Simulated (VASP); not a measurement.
P, 2 atoms in the cell. It takes space group Imma (No. 74, orthorhombic). The conventional cell has a = 3.391 Å, b = 4.793 Å, c = 3.392 Å, α = 90.00°, β = 90.00°, γ = 90.00°. P (site symmetry mm2) has 6 P at 2.32 to 2.48 Å within 3.1 Å. 

* Program: VASP 6.6.1
* Task: single point
* Functional: PBEsol
* Dispersion: D3(BJ)
* Potentials or basis: VASP PAW PBE potentials, release 64 (P)
* Cutoff: 520 eV
* k mesh: 18 × 18 × 18
* Occupations: gaussian, width 0.1 eV
* Spin: no spin polarisation
* Dipole correction: no
* k mesh for the DOS: 27 × 27 × 27
* Occupations for the DOS: tetrahedron
* Further INCAR settings: ALGO = Normal; EDIFF = 1e-07

Potentials or basis: VASP PAW PBE potentials, release 64 (P).

Command:

```bash
$ cat potpaw_PBE.64/P/POTCAR > POTCAR
$ cp INCAR.step1 INCAR
$ cp KPOINTS.step1 KPOINTS
$ mpirun -np 1 vasp_std > vasp.out
$ cp INCAR.step2 INCAR
$ cp KPOINTS.step2 KPOINTS
$ mpirun -np 1 vasp_std > vasp.out
```

Hardware: 1 thread of Intel(R) Xeon(R) Platinum 8559C (Emerald Rapids) (shared host).

Q: How long does it take, and how much memory?

A: It took 9.3 min on 1 thread of Intel(R) Xeon(R) Platinum 8559C (Emerald Rapids) (shared host), peak memory 0.69 GiB. Counts: k points 2744.
